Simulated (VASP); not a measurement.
# Ba2CuSO2 (P4/mmm) in VASP: notebook

Ba2CuSO2 is run at these levels: PBEsol+D3(BJ); tasks: single point.

Program: VASP 6.6.1. These are calculated values, not measurements. Logs are shortened: lines on timing, memory, paths and dates and some standing lists are left out, and cuts for length are marked.

## 1. The cell of the first run

The structure is tetragonal, space group P4/mmm (No. 123). Conventional cell: a = 4.048 Å, b = 4.048 Å, c = 7.497 Å, α = 90.00°, β = 90.00°, γ = 90.00°. Ba (site symmetry 4mm) has 4 O at 2.80 Å and 4 S at 3.39 Å and 4 Cu at 3.45 Å and 1 Ba at 3.64 Å within 3.7 Å. Within 2.7 Å of Cu (site symmetry 4/mmm) lie 4 O at 2.02 Å. S (site symmetry 4/mmm) has 8 Ba at 3.39 Å and 2 Cu at 3.75 Å and 4 S at 4.05 Å and 8 O at 4.26 Å within 4.5 Å. O (site symmetry mmm) has 2 Cu at 2.02 Å and 4 Ba at 2.80 Å and 4 O at 2.86 Å within 2.9 Å.

## 2. Single point, PBEsol+D3(BJ)

Input file INCAR:

```
SYSTEM = Ba2CuSO2
PREC = Accurate ; ENCUT = 820
EDIFF = 1E-6 ; ISMEAR = -1
SIGMA = 0.1 ; LREAL = .FALSE.
LASPH = .TRUE. ; NELM = 120
ALGO = Normal ; ISIF = 2
LWAVE = .FALSE. ; LCHARG = .TRUE.
GGA = PS ; IVDW = 12
LELF = .TRUE. ; LVHAR = .TRUE.
NBANDS = 38 ; GGA_COMPAT = .FALSE.
```

Input file KPOINTS:

```
regular mesh
0
G
  6 6 3
  0 0 0
```

Input file POSCAR:

```
Ba2CuSO2
1.0
    4.0477481080      0.0000000000      0.0000000000
    0.0000000000      4.0477481080      0.0000000000
    0.0000000000      0.0000000000      7.4974677331
Ba Cu S O
2 1 1 2
Direct
    0.5000000000      0.5000000000      0.7574590000
    0.5000000000      0.5000000000      0.2425410000
    0.0000000000      0.0000000000      0.5000000000
    0.0000000000      0.0000000000      0.0000000000
    0.0000000000      0.5000000000      0.5000000000
    0.5000000000      0.0000000000      0.5000000000
```

Potentials or basis: VASP PAW PBE potentials, release 64 (Ba_sv, Cu_sv_GW, S, O).

Launch:

```console
$ cat potpaw_PBE.64/Ba_sv/POTCAR potpaw_PBE.64/Cu_sv_GW/POTCAR potpaw_PBE.64/S/POTCAR potpaw_PBE.64/O/POTCAR > POTCAR
$ mpirun -np 1 vasp_std > vasp.out
```

OUTCAR:

```text
SYSTEM = Ba2CuSO2
   PREC = Accurate
   ENCUT = 820
   EDIFF = 1E-6
   ISMEAR = -1
   LREAL = .FALSE.
   LASPH = .TRUE.
   NELM = 120
   ISIF = 2
   GGA = PS
   IVDW = 12
 IVDW          = 12

 ion  position               nearest neighbor table
   1  0.500  0.500  0.757-   5 2.80   6 2.80   6 2.80   5 2.80   4 3.39   4 3.39   4 3.39   4 3.39
                             3 3.45   3 3.45   3 3.45   3 3.45   2 3.64   2 3.86
   2  0.500  0.500  0.243-   5 2.80   6 2.80   6 2.80   5 2.80   4 3.39   4 3.39   4 3.39   4 3.39
                             3 3.45   3 3.45   3 3.45   3 3.45   1 3.64   1 3.86
   3  0.000  0.000  0.500-   5 2.02   6 2.02   5 2.02   6 2.02   1 3.45   2 3.45   1 3.45   1 3.45
                             2 3.45   2 3.45   1 3.45   2 3.45
   4  0.000  0.000  0.000-   1 3.39   2 3.39   1 3.39   2 3.39   1 3.39   2 3.39   1 3.39   2 3.39

   5  0.000  0.500  0.500-   3 2.02   3 2.02   1 2.80   2 2.80   1 2.80   2 2.80
   6  0.500  0.000  0.500-   3 2.02   3 2.02   1 2.80   1 2.80   2 2.80   2 2.80

  LATTYP: Found a simple tetragonal cell.
 ALAT       =     4.0477481080
 C/A-ratio  =     1.8522564975

  Lattice vectors:

 A1 = (   4.0477481080,   0.0000000000,   0.0000000000)
 A2 = (   0.0000000000,   4.0477481080,   0.0000000000)
 A3 = (   0.0000000000,   0.0000000000,   7.4974677331)

Analysis of symmetry for initial positions (statically):
=====================================================================
 Subroutine PRICEL returns:
 Original cell was already a primitive cell.

 Routine SETGRP: Setting up the symmetry group for a
 simple tetragonal supercell.

 Subroutine GETGRP returns: Found 16 space group operations
 (whereof 16 operations were pure point group operations)
 out of a pool of 16 trial point group operations.

The static configuration has the point symmetry D_4h.

Analysis of symmetry for dynamics (positions and initial velocities):
=====================================================================
 Subroutine PRICEL returns:
 Original cell was already a primitive cell.

 Routine SETGRP: Setting up the symmetry group for a
 simple tetragonal supercell.

 Subroutine GETGRP returns: Found 16 space group operations
 (whereof 16 operations were pure point group operations)
 out of a pool of 16 trial point group operations.

The dynamic configuration has the point symmetry D_4h.

 Subroutine INISYM returns: Found 16 space group operations
 (whereof 16 operations are pure point group operations),
 and found     1 'primitive' translations

----------------------------------------------------------------------------------------

                                     Primitive cell

  volume of cell :     122.8405

  direct lattice vectors                    reciprocal lattice vectors
     4.047748108  0.000000000  0.000000000     0.247050946  0.000000000  0.000000000
     0.000000000  4.047748108  0.000000000     0.000000000  0.247050946  0.000000000
     0.000000000  0.000000000  7.497467733     0.000000000  0.000000000  0.133378367

  length of vectors
     4.047748108  4.047748108  7.497467733     0.247050946  0.247050946  0.133378367

  position of ions in fractional coordinates (direct lattice)
     0.500000000  0.500000000  0.757459000
     0.500000000  0.500000000  0.242541000
     0.000000000  0.000000000  0.500000000
     0.000000000  0.000000000  0.000000000
     0.000000000  0.500000000  0.500000000
     0.500000000  0.000000000  0.500000000

  ion indices of the primitive-cell ions
   primitive index   ion index
                 1           1
                 2           2
                 3           3
                 4           4
                 5           5
                 6           6

----------------------------------------------------------------------------------------

 KPOINTS: regular mesh

Automatic generation of k-mesh.
 Grid dimensions read from file:
 generate k-points for:    6    6    3

 Generating k-lattice:

  Cartesian coordinates                     Fractional coordinates (reciprocal lattice)
     0.041175158  0.000000000  0.000000000     0.166666667  0.000000000  0.000000000
     0.000000000  0.041175158  0.000000000     0.000000000  0.166666667  0.000000000
     0.000000000  0.000000000  0.044459456     0.000000000  0.000000000  0.333333333

  Length of vectors
     0.041175158  0.041175158  0.044459456

  Shift w.r.t. Gamma in fractional coordinates (k-lattice)
     0.000000000  0.000000000  0.000000000

 Subroutine IBZKPT returns following result:
 ===========================================

 Found     20 irreducible k-points:

 Following reciprocal coordinates:
            Coordinates               Weight
  0.000000  0.000000  0.000000      1.000000
  0.166667  0.000000  0.000000      4.000000
  0.333333  0.000000  0.000000      4.000000
  0.500000  0.000000  0.000000      2.000000
  0.166667  0.166667  0.000000      4.000000
  0.333333  0.166667  0.000000      8.000000
[... 12 lines left out ...]
  0.500000  0.333333  0.333333      8.000000
  0.500000  0.500000  0.333333      2.000000
   k-points           NKPTS =     20   k-points in BZ     NKDIM =     20   number of bands    NBANDS=     38
   number of dos      NEDOS =    301   number of ions     NIONS =      6
   total plane-waves  NPLWV = 112000
   dimension x,y,z NGX =    40 NGY =   40 NGZ =   70
   dimension x,y,z NGXF=    80 NGYF=   80 NGZF=  140
   ions per type =               2   1   1   2
   NGX,Y,Z   is equivalent  to a cutoff of  16.43, 16.43, 15.52 a.u.
   NGXF,Y,Z  is equivalent  to a cutoff of  32.86, 32.86, 31.04 a.u.
 SYSTEM =  Ba2CuSO2
   PREC   = accura    normal or accurate (medium, high low for compatibility)
   ISTART =      0    job   : 0-new  1-cont  2-samecut
   ICHARG =      2    charge: 1-file 2-atom 10-const
   ISPIN  =      1    spin polarized calculation?
   LNONCOLLINEAR =      F non collinear calculations
   LSORBIT =      F    spin-orbit coupling
   LASPH  =      T    aspherical Exc in radial PAW
   ENCUT  =  820.0 eV  60.27 Ry    7.76 a.u.   9.45  9.45 17.51*2*pi/ulx,y,z
   NELM   =    120;   NELMIN=  2; NELMDL= -5     # of ELM steps
   EDIFF  = 0.1E-05   stopping-criterion for ELM
   LREAL  =      F    real-space projection
   EDIFFG = 0.1E-04   stopping-criterion for IOM
   NSW    =      0    number of steps for IOM
   IBRION =     -1    ionic relax: 0-MD 1-quasi-New 2-CG
   NFREE  =      0    steps in history (QN), initial steepest desc. (CG)
   ISIF   =      2    stress and relaxation
   ISYM   =      2    0-nonsym 1-usesym 2-fastsym
   POTIM  = 0.5000    time-step for ionic-motion
   TEBEG  =    0.0;   TEEND  =   0.0 temperature during run
   PSTRESS=    0.0 pullay stress
   NELECT =      57.0000    total number of electrons
   NUPDOWN=      -1.0000    fix difference up-down
   EMIN   =  10.00;   EMAX   =-10.00  energy-range for DOS
   EFERMI =   0.00;   METHOD = LEGACY
   ISMEAR =    -1;   SIGMA  =   0.10  broadening in eV -4-tet -1-fermi 0-gaus
   EFERMI_NEDOS =   21; number of points for ismear=-14 and -15
   IALGO  =     38    algorithm
   IMIX   =      4    mixing-type and parameters
     AMIX     =   0.40;   BMIX     =  1.00
     AMIX_MAG =   1.60;   BMIX_MAG =  1.00
  volume/ion in A,a.u.               =      20.47       138.16
  Fermi-wavevector in a.u.,A,eV,Ry     =   1.267416  2.395069 21.855635  1.606344
  Thomas-Fermi vector in A             =   2.400565
   LORBIT       =      0    0 simple, 1 ext, 2 COOP (PROOUT), +10 PAW based schemes
   GGA     = PS    functional components
   LHFCALC =     F    Hartree Fock is set to
   AEXX    =    0.0000 exact exchange contribution
   IVDW    =    12    specifies the selected vdW correction
   LEPSILON=     F    determine dielectric tensor
   LRPA    =     F    only Hartree local field effects (RPA)
 non-spin polarized calculation
  energy-cutoff  :      820.00
  volume of cell :      122.84
 maximum number of plane-waves:      6583
 NGX is ok and might be reduce to    40

 number of electron      57.0000002 magnetization

 Free energy of the ion-electron system (eV)
  ---------------------------------------------------
  ext. energy  EPLUGINS =         0.00000000
  ---------------------------------------------------
  free energy    TOTEN  =       -34.14947755 eV

  energy without entropy =      -34.09568764  energy(sigma->0) =      -34.12258259

 E-fermi :   2.6208     XC(G=0): -10.0599

 val. band max:        2.3866378843   @ k =   0.0000   0.0000   0.0000
 cond. band min:       2.6726776859   @ k =   0.3333   0.1667   0.0000
 fundamental gap:      0.2860398017
 Fermi energy:         2.6207838772

 k-point     1 :       0.0000    0.0000    0.0000
  band No.  band energies     occupation
      1    -109.2710      2.00000
      2     -66.9099      2.00000
      3     -66.9099      2.00000
      4     -66.5685      2.00000
      5     -23.8125      2.00000
      6     -23.6688      2.00000
[... 30 lines left out ...]
     37       9.7729      0.00000
     38       9.7967      0.00000

 k-point     2 :       0.1667    0.0000    0.0000
  band No.  band energies     occupation
      1    -109.2710      2.00000
      2     -66.9099      2.00000
      3     -66.9099      2.00000
      4     -66.5685      2.00000
      5     -23.7967      2.00000
      6     -23.6564      2.00000
[... 30 lines left out ...]
     37       8.8954      0.00000
     38       9.9385      0.00000

 k-point     3 :       0.3333    0.0000    0.0000
  band No.  band energies     occupation
      1    -109.2710      2.00000
      2     -66.9099      2.00000
      3     -66.9099      2.00000
      4     -66.5685      2.00000
      5     -23.7648      2.00000
      6     -23.6315      2.00000
[... 30 lines left out ...]
     37       8.6420      0.00000
[... 617 lines left out ...]
 k-point    19 :       0.5000    0.3333    0.3333
  band No.  band energies     occupation
      1    -109.2710      2.00000
      2     -66.9099      2.00000
      3     -66.9099      2.00000
      4     -66.5685      2.00000
      5     -23.6776      2.00000
      6     -23.6108      2.00000
[... 30 lines left out ...]
     37       9.8800      0.00000
     38      10.0933      0.00000

 k-point    20 :       0.5000    0.5000    0.3333
  band No.  band energies     occupation
      1    -109.2710      2.00000
      2     -66.9099      2.00000
      3     -66.9099      2.00000
      4     -66.5685      2.00000
      5     -23.6637      2.00000
      6     -23.5975      2.00000
[... 30 lines left out ...]
     37      10.7013      0.00000
     38      11.0472      0.00000

------------------------ aborting loop because EDIFF is reached ----------------------------------------

 Edisp (eV)   -1.60800

 E8    (eV) :    -1.1375

  FORCE on cell =-STRESS in cart. coord.  units (eV):
  Direction    XX          YY          ZZ          XY          YZ          ZX
  --------------------------------------------------------------------------------------
  -------------------------------------------------------------------------------------
  Total      -6.31051    -6.31051    -5.44323     0.00000     0.00000    -0.00000
  in kB     -82.30634   -82.30634   -70.99461     0.00000     0.00000    -0.00000
  external pressure =      -78.54 kB  Pullay stress =        0.00 kB

 VOLUME and BASIS-vectors are now :
 -----------------------------------------------------------------------------
  energy-cutoff  :      820.00
  volume of cell :      122.84
      direct lattice vectors                 reciprocal lattice vectors
     4.047748108  0.000000000  0.000000000     0.247050946  0.000000000  0.000000000
     0.000000000  4.047748108  0.000000000     0.000000000  0.247050946  0.000000000
     0.000000000  0.000000000  7.497467733     0.000000000  0.000000000  0.133378367

 POSITION                                       TOTAL-FORCE (eV/Angst)
 -----------------------------------------------------------------------------------
      2.02387      2.02387      5.67902        -0.000000      0.000000     -0.537690
      2.02387      2.02387      1.81844         0.000000     -0.000000      0.537690
      0.00000      0.00000      3.74873         0.000000     -0.000000      0.000000
      0.00000      0.00000      0.00000         0.000000     -0.000000      0.000000
      0.00000      2.02387      3.74873         0.000000     -0.000000      0.000000
      2.02387      0.00000      3.74873         0.000000     -0.000000      0.000000
 -----------------------------------------------------------------------------------
    total drift:                                0.000000      0.000000      0.000000

  FREE ENERGIE OF THE ION-ELECTRON SYSTEM (eV)
  ---------------------------------------------------
  free  energy   TOTEN  =       -35.7574741899 eV

  energy  without entropy=      -35.7036842771  energy(sigma->0) =      -35.73057923
```

Wall time 7.1 min (1 thread of Intel Xeon Platinum 8259CL at 2.50GHz (Skylake/Cascade Lake), shared host); peak memory 0.49 GiB.

Results:

| Item | Value |
| --- | --- |
| Free energy | -35.7575 eV |
| Pressure | -7.9 GPa |
| Largest force | 0.538 eV/Å |
| Band gap on the k mesh | zero (an odd number of electrons rules out a gap without spin polarisation) |
| Dispersion energy per atom | -0.268 eV |

Forces in eV/Å, atoms in the order of the input:
```
Ba   0.000  0.000 -0.538
Ba   0.000  0.000  0.538
Cu   0.000  0.000  0.000
S    0.000  0.000  0.000
O    0.000  0.000  0.000
O    0.000  0.000  0.000
```

Stress tensor (GPa, compression positive):
```
-8.23  0.00  0.00
 0.00 -8.23  0.00
 0.00  0.00 -7.10
```

Caveat: the cell stands under tension; the PAW data sets were made with another functional, which shifts forces and pressure a little; spin-orbit coupling is left out, which moves the levels of the heavy elements; an odd number of electrons without spin polarisation forces a metal; a magnetic or distorted state may lie lower; semilocal functionals often make such compounds metallic where correlation or magnetic order opens a gap, which also shifts bond lengths.

## 3. Single point, PBEsol+D3(BJ)

This run uses another cell than the first one, of 17.32 Å³/atom.

Input file INCAR:

```
PREC = Accurate ; ENCUT = 820
EDIFF = 1E-6 ; ISMEAR = -1
SIGMA = 0.1 ; LREAL = F
LASPH = T ; NELM = 120
ALGO = Normal ; ISIF = 2
LWAVE = F ; LCHARG = F
GGA = PS ; IVDW = 12
NBANDS = 38 ; GGA_COMPAT = F
```

Input file KPOINTS:

```
regular mesh
0
Gamma
  6 6 3
```

Changes to POSCAR since step 2:

```diff
@@ -2,5 +2,5 @@
 1.0
-    4.0477481080      0.0000000000      0.0000000000
-    0.0000000000      4.0477481080      0.0000000000
-    0.0000000000      0.0000000000      7.4974677331
+    3.8285112072      0.0000000000      0.0000000000
+    0.0000000000      3.8285112072      0.0000000000
+    0.0000000000      0.0000000000      7.0913847592
 Ba Cu S O
```

Potentials or basis: VASP PAW PBE potentials, release 64 (Ba_sv, Cu_sv_GW, S, O).

Launch:

```console
$ cat potpaw_PBE.64/Ba_sv/POTCAR potpaw_PBE.64/Cu_sv_GW/POTCAR potpaw_PBE.64/S/POTCAR potpaw_PBE.64/O/POTCAR > POTCAR
$ mpirun -np 1 vasp_std > vasp.out
```

It took 2.9 min on 1 thread of Intel Xeon Platinum 8488C (Sapphire Rapids), shared host; peak memory 0.42 GiB.

Results (log left out):

```yaml
Free_energy: -35.9751 eV
Pressure: 6.1 GPa
Largest_force: 0.558 eV/Å
Band_gap_on_the_k_mesh: zero (an odd number of electrons rules out a gap without spin polarisation)
Dispersion_energy_per_atom: -0.319 eV
```

Forces on the atoms (eV/Å):
```
Ba   0.000  0.000  0.558
Ba   0.000  0.000 -0.558
Cu   0.000  0.000  0.000
S    0.000  0.000  0.000
O    0.000  0.000  0.000
O    0.000  0.000  0.000
```

Stress tensor (GPa, compression positive):
```
6.78 0.00 0.00
0.00 6.78 0.00
0.00 0.00 4.73
```

Levels at points of the mesh, in eV from the Fermi level:
| k point | band 25 | band 26 | band 27 | band 28 | band 29 | band 30 | band 31 | band 32 |
| --- | --- | --- | --- | --- | --- | --- | --- | --- |
| (0.00, 0.00, 0.00) | -1.97 | -1.97 | -1.22 | -0.34 | -0.34 | 1.34 | 2.21 | 4.11 |
| (0.50, 0.00, 0.00) | -1.14 | -1.14 | -1.07 | -0.78 | -0.78 | 3.43 | 4.18 | 4.25 |
| (0.50, 0.50, 0.00) | -1.16 | -1.06 | -0.99 | -0.99 | 2.12 | 3.96 | 4.25 | 4.89 |

Caveat: the cell stands under pressure; the PAW data sets were made with another functional, which shifts forces and pressure a little; spin-orbit coupling is left out, which moves the levels of the heavy elements; an odd number of electrons without spin polarisation forces a metal; a magnetic or distorted state may lie lower; semilocal functionals often make such compounds metallic where correlation or magnetic order opens a gap, which also shifts bond lengths. With open d or f shells a metallic result of PBEsol can be an artefact of self-interaction; +U or a hybrid may open a gap.

The gap in the log of VASP goes by the Fermi energy; the results here count the filled bands.